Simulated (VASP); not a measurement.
# Mo2N in VASP: single point with PBE+D3(BJ)

Aim: the single point of Mo2N with PBE+D3(BJ).

Everything below comes from runs of VASP 6.6.1. Logs are shortened: lines on timing, memory, paths and dates and some standing lists are left out, and cuts for length are marked.

### 1 The cell of the first run

The cell holds a slab with vacuum, 6 atoms: a = 2.772 Å, b = 2.772 Å, c = 23.142 Å, α = 90.00°, β = 90.00°, γ = 120.00°.

### 2 Single point, PBE+D3(BJ) (layers slid over each other, then relaxed in part)

File INCAR:

```
PREC = Accurate ; ENCUT = 520
EDIFF = 1E-6 ; ISMEAR = 0
SIGMA = 0.1 ; LREAL = False
LASPH = True ; NELM = 120
ALGO = Normal ; ISIF = 2
LWAVE = False ; LCHARG = False
LDIPOL = True ; IDIPOL = 3
DIPOL = 0.5 0.5 0.365 ; GGA = PE
IVDW = 12 ; NBANDS = 42
GGA_COMPAT = False ; NELMDL = -8
```

File KPOINTS:

```
regular mesh
0
Gamma
  12 12 1
```

File POSCAR:

```
Mo2N
1.0
    2.7716718394      0.0000000000      0.0000000000
   -1.3858359197      2.4003382239      0.0000000000
    0.0000000000      0.0000000000     23.1417468040
Mo N
4 2
Direct
    0.3333333333      0.6666666667      0.3154387559
    0.6666666667      0.3333333333      0.1944537739
    0.5000000000      1.3333333333      0.5365105247
    0.8333333333      1.0000000000      0.4155272093
    0.0000000000      0.0000000000      0.2541885759
    0.1666666667      0.6666666667      0.4767772021
```

Potentials or basis: VASP PAW PBE potentials, release 64 (Mo_sv, N).

Command:

```sh
$ cat potpaw_PBE.64/Mo_sv/POTCAR potpaw_PBE.64/N/POTCAR > POTCAR
$ mpirun -np 1 vasp_std > vasp.out
```

OUTCAR:

```text
PREC = Accurate
   ENCUT = 520
   EDIFF = 1E-6
   ISMEAR = 0
   LREAL = False
   LASPH = True
   NELM = 120
   ISIF = 2
   GGA = PE
   IVDW = 12
   NELMDL = -8
 IVDW          = 12

 ion  position               nearest neighbor table
   1  0.333  0.667  0.315-   5 2.14   5 2.14   5 2.14   4 2.62   4 2.85   4 3.07   2 3.22   2 3.22
                             2 3.22
   2  0.667  0.333  0.194-   5 2.11   5 2.11   5 2.11   1 3.22   1 3.22   1 3.22
   3  0.500  0.333  0.537-   6 2.11   6 2.11   6 2.11   4 3.22   4 3.22   4 3.22
   4  0.833  0.000  0.416-   6 2.14   6 2.14   6 2.14   1 2.62   1 2.85   1 3.07   3 3.22   3 3.22
                             3 3.22
   5  0.000  0.000  0.254-   2 2.11   2 2.11   2 2.11   1 2.14   1 2.14   1 2.14
   6  0.167  0.667  0.477-   3 2.11   3 2.11   3 2.11   4 2.14   4 2.14   4 2.14

  LATTYP: Found a hexagonal cell.
 ALAT       =     2.7716718394
 C/A-ratio  =     8.3493819416

  Lattice vectors:

 A1 = (   2.7716718394,   0.0000000000,   0.0000000000)
 A2 = (  -1.3858359197,   2.4003382239,   0.0000000000)
 A3 = (   0.0000000000,   0.0000000000,  23.1417468040)

Analysis of symmetry for initial positions (statically):
=====================================================================
 Subroutine PRICEL returns:
 Original cell was already a primitive cell.

 Routine SETGRP: Setting up the symmetry group for a
 hexagonal supercell.

 Subroutine GETGRP returns: Found  2 space group operations
 (whereof  1 operations were pure point group operations)
 out of a pool of 24 trial point group operations.

The static configuration has the point symmetry C_1 .
 The point group associated with its full space group is S_2 .

Analysis of symmetry for dynamics (positions and initial velocities):
=====================================================================
 Subroutine PRICEL returns:
 Original cell was already a primitive cell.

 Routine SETGRP: Setting up the symmetry group for a
 hexagonal supercell.

 Subroutine GETGRP returns: Found  2 space group operations
 (whereof  1 operations were pure point group operations)
 out of a pool of 24 trial point group operations.

The dynamic configuration has the point symmetry C_1 .
 The point group associated with its full space group is S_2 .

 Subroutine INISYM returns: Found  2 space group operations
 (whereof  1 operations are pure point group operations),
 and found     1 'primitive' translations

----------------------------------------------------------------------------------------

                                     Primitive cell

  volume of cell :     153.9609

  direct lattice vectors                    reciprocal lattice vectors
     2.771671839  0.000000000  0.000000000     0.360793073  0.208303978  0.000000000
    -1.385835920  2.400338224  0.000000000     0.000000000  0.416607956  0.000000000
     0.000000000  0.000000000 23.141746804     0.000000000  0.000000000  0.043211950

  length of vectors
     2.771671839  2.771671839 23.141746804     0.416607956  0.416607956  0.043211950

  position of ions in fractional coordinates (direct lattice)
     0.333333333  0.666666667  0.315438756
     0.666666667  0.333333333  0.194453774
     0.500000000  0.333333333  0.536510525
     0.833333333  0.000000000  0.415527209
     0.000000000  0.000000000  0.254188576
     0.166666667  0.666666667  0.476777202

  ion indices of the primitive-cell ions
   primitive index   ion index
                 1           1
                 2           2
                 3           3
                 4           4
                 5           5
                 6           6

----------------------------------------------------------------------------------------

 KPOINTS: regular mesh

Automatic generation of k-mesh.
 Grid dimensions read from file:
 generate k-points for:   12   12    1

 Generating k-lattice:

  Cartesian coordinates                     Fractional coordinates (reciprocal lattice)
     0.030066089  0.017358665  0.000000000     0.083333333 -0.000000000  0.000000000
     0.000000000  0.034717330  0.000000000     0.000000000  0.083333333  0.000000000
     0.000000000  0.000000000  0.043211950     0.000000000  0.000000000  1.000000000

  Length of vectors
     0.034717330  0.034717330  0.043211950

  Shift w.r.t. Gamma in fractional coordinates (k-lattice)
     0.000000000  0.000000000  0.000000000

 Subroutine IBZKPT returns following result:
 ===========================================

 Found     74 irreducible k-points:

 Following reciprocal coordinates:
            Coordinates               Weight
  0.000000  0.000000  0.000000      1.000000
  0.083333  0.000000  0.000000      2.000000
  0.000000  0.083333  0.000000      2.000000
 -0.083333  0.083333  0.000000      2.000000
  0.166667 -0.000000  0.000000      2.000000
  0.000000  0.166667  0.000000      2.000000
[... 16 lines left out ...]
  0.166667  0.083333  0.000000      2.000000
 -0.083333  0.250000  0.000000      2.000000
 [... further k-points ...]
   k-points           NKPTS =     74   k-points in BZ     NKDIM =     74   number of bands    NBANDS=     42
   number of dos      NEDOS =    301   number of ions     NIONS =      6
   total plane-waves  NPLWV = 103680
   dimension x,y,z NGX =    24 NGY =   24 NGZ =  180
   dimension x,y,z NGXF=    48 NGYF=   48 NGZF=  360
   ions per type =               4   2
   NGX,Y,Z   is equivalent  to a cutoff of  14.40, 14.40, 12.93 a.u.
   NGXF,Y,Z  is equivalent  to a cutoff of  28.79, 28.79, 25.86 a.u.
 SYSTEM =  unknown system
   PREC   = accura    normal or accurate (medium, high low for compatibility)
   ISTART =      0    job   : 0-new  1-cont  2-samecut
   ICHARG =      2    charge: 1-file 2-atom 10-const
   ISPIN  =      1    spin polarized calculation?
   LNONCOLLINEAR =      F non collinear calculations
   LSORBIT =      F    spin-orbit coupling
   LASPH  =      T    aspherical Exc in radial PAW
   ENCUT  =  520.0 eV  38.22 Ry    6.18 a.u.   5.15  5.15 43.03*2*pi/ulx,y,z
   NELM   =    120;   NELMIN=  2; NELMDL= -8     # of ELM steps
   EDIFF  = 0.1E-05   stopping-criterion for ELM
   LREAL  =      F    real-space projection
   EDIFFG = 0.1E-04   stopping-criterion for IOM
   NSW    =      0    number of steps for IOM
   IBRION =     -1    ionic relax: 0-MD 1-quasi-New 2-CG
   NFREE  =      0    steps in history (QN), initial steepest desc. (CG)
   ISIF   =      2    stress and relaxation
   ISYM   =      2    0-nonsym 1-usesym 2-fastsym
   POTIM  = 0.5000    time-step for ionic-motion
   TEBEG  =    0.0;   TEEND  =   0.0 temperature during run
   PSTRESS=    0.0 pullay stress
   NELECT =      66.0000    total number of electrons
   NUPDOWN=      -1.0000    fix difference up-down
   EMIN   =  10.00;   EMAX   =-10.00  energy-range for DOS
   EFERMI =   0.00;   METHOD = LEGACY
   ISMEAR =     0;   SIGMA  =   0.10  broadening in eV -4-tet -1-fermi 0-gaus
   EFERMI_NEDOS =   21; number of points for ismear=-14 and -15
   IALGO  =     38    algorithm
   IMIX   =      4    mixing-type and parameters
     AMIX     =   0.40;   BMIX     =  1.00
     AMIX_MAG =   1.60;   BMIX_MAG =  1.00
  volume/ion in A,a.u.               =      25.66       173.16
  Fermi-wavevector in a.u.,A,eV,Ry     =   1.234391  2.332660 20.731478  1.523721
  Thomas-Fermi vector in A             =   2.369083
   LORBIT       =      0    0 simple, 1 ext, 2 COOP (PROOUT), +10 PAW based schemes
   GGA     = PE    functional components
   LHFCALC =     F    Hartree Fock is set to
   AEXX    =    0.0000 exact exchange contribution
   IVDW    =    12    specifies the selected vdW correction
   LEPSILON=     F    determine dielectric tensor
   LRPA    =     F    only Hartree local field effects (RPA)
 non-spin polarized calculation
 Gauss-broadening in eV      SIGMA  =   0.10
  energy-cutoff  :      520.00
  volume of cell :      153.96
 maximum number of plane-waves:      4165
 NGX is ok and might be reduce to    24
   NGX = 11   NGY = 11   NGZ = 87

 dipolmoment           0.000000      0.000000     -0.001675 electrons x Angstroem

 number of electron      65.9999999 magnetization

 dipolmoment           0.000000      0.000000      0.000339 electrons x Angstroem

 Free energy of the ion-electron system (eV)
  ---------------------------------------------------
  ext. energy  EPLUGINS =         0.00000000
  ---------------------------------------------------
  free energy    TOTEN  =       -58.63847197 eV

  energy without entropy =      -58.61909590  energy(sigma->0) =      -58.62878394

 E-fermi :   3.3578     XC(G=0):  -7.0654

 val. band max:        3.3552310380   @ k =   0.5000   0.5000   0.0000
 cond. band min:       3.3609862337   @ k =   0.5000   0.0000   0.0000
 fundamental gap:      0.0057551957
 Fermi energy:         3.3577626264

 k-point     1 :       0.0000    0.0000    0.0000
  band No.  band energies     occupation
      1     -58.3341      2.00000
      2     -58.2156      2.00000
      3     -58.2021      2.00000
      4     -58.1857      2.00000
      5     -32.9506      2.00000
      6     -32.5928      2.00000
[... 34 lines left out ...]
     41       4.2602      0.00000
     42       4.4489      0.00000

 k-point     2 :       0.0833    0.0000    0.0000
  band No.  band energies     occupation
      1     -58.3191      2.00000
      2     -58.2031      2.00000
      3     -58.1894      2.00000
      4     -58.1744      2.00000
      5     -32.9232      2.00000
      6     -32.5786      2.00000
[... 34 lines left out ...]
     41       4.5390      0.00000
     42       4.7117      0.00000

 k-point     3 :       0.0000    0.0833    0.0000
  band No.  band energies     occupation
      1     -58.3194      2.00000
      2     -58.2030      2.00000
      3     -58.1894      2.00000
      4     -58.1742      2.00000
      5     -32.9244      2.00000
      6     -32.5778      2.00000
[... 897 lines left out ...]
      4     -58.1165      2.00000
      5     -32.7833      2.00000
      6     -32.5452      2.00000
[... 34 lines left out ...]
     41       5.1831      0.00000
     42       5.7415      0.00000

 k-point    24 :      -0.0833    0.2500    0.0000
  band No.  band energies     occupation
      1     -58.2456      2.00000
      2     -58.1376      2.00000
      3     -58.1245      2.00000
      4     -58.1142      2.00000
      5     -32.7982      2.00000
      6     -32.5146      2.00000
[... 34 lines left out ...]
     41       5.0882      0.00000
     42       6.0017      0.00000

 [... further k-points ...]

------------------------ aborting loop because EDIFF is reached ----------------------------------------

 vacuum level on the upper side and lower side of the slab       (xc-potential included)        -0.191        -0.202

 Edisp (eV)   -2.73021

 E8    (eV) :    -1.2394

  FORCE on cell =-STRESS in cart. coord.  units (eV):
  Direction    XX          YY          ZZ          XY          YZ          ZX
  --------------------------------------------------------------------------------------
  -------------------------------------------------------------------------------------
  Total       4.96001     6.43120     0.24360     1.10369     0.58548     1.78921
  in kB      51.61577    66.92554     2.53501    11.48538     6.09275    18.61923
  external pressure =       40.36 kB  Pullay stress =        0.00 kB

 VOLUME and BASIS-vectors are now :
 -----------------------------------------------------------------------------
  energy-cutoff  :      520.00
  volume of cell :      153.96
      direct lattice vectors                 reciprocal lattice vectors
     2.771671839  0.000000000  0.000000000     0.360793073  0.208303978  0.000000000
    -1.385835920  2.400338224  0.000000000     0.000000000  0.416607956  0.000000000
     0.000000000  0.000000000 23.141746804     0.000000000  0.000000000  0.043211950

 POSITION                                       TOTAL-FORCE (eV/Angst)
 -----------------------------------------------------------------------------------
     -0.00000      1.60023      7.29980        -0.497005     -0.005860      0.027718
      1.38584      0.80011      4.50000        -0.162939     -0.021158     -0.045805
      0.92389      0.80011     12.41579         0.162939      0.021158      0.045805
      2.30973      0.00000      9.61603         0.497005      0.005860     -0.027718
      0.00000      0.00000      5.88237         0.126482     -0.078471     -0.004339
     -0.46195      1.60023     11.03346        -0.126482      0.078471      0.004339
 -----------------------------------------------------------------------------------
    total drift:                                0.000097      0.000044      0.110467

  FREE ENERGIE OF THE ION-ELECTRON SYSTEM (eV)
  ---------------------------------------------------
  free  energy   TOTEN  =       -61.3686788709 eV

  energy  without entropy=      -61.3493028057  energy(sigma->0) =      -61.35899084

 vacuum level on the upper side and lower side of the slab         8.262         8.252
```

Run time: 23 min. Hardware: 1 thread of Oxide Virtual Turin-like, shared host; peak memory 0.52 GiB.

What came out:

```
Free energy                : -61.3687 eV
Largest force              : 0.498 eV/Å
Band gap on the k mesh     : zero (bands 33 and 34 overlap by 1.66 eV)
Dispersion energy per atom : -0.455 eV
```

Forces in eV/Å, atoms in the order of the input:
```
Mo  -0.497 -0.006  0.028
Mo  -0.163 -0.021 -0.046
Mo   0.163  0.021  0.046
Mo   0.497  0.006 -0.028
N    0.126 -0.078 -0.004
N   -0.126  0.078  0.004
```

Levels at points of the mesh, in eV from the Fermi level:
```csv
k point,band 28,band 29,band 30,band 31,band 32,band 33,band 34,band 35,band 36,band 37
"(0.00, 0.00, 0.00)",-1.51,-1.50,-1.39,-1.28,-1.02,-0.98,-0.74,-0.59,-0.05,0.20
"(0.50, 0.00, 0.00)",-2.32,-1.74,-1.50,-0.05,0.00,0.31,1.37,1.54,1.66,2.80
"(0.00, 0.50, 0.00)",-2.02,-1.89,-1.44,-0.04,-0.02,0.65,1.17,1.55,1.74,2.87
"(0.50, 0.50, 0.00)",-2.05,-1.84,-0.84,-0.11,0.00,0.24,1.38,1.55,1.87,2.80
```

Caveat: the cell differs from its parent crystal (layers slid over each other, then relaxed in part).
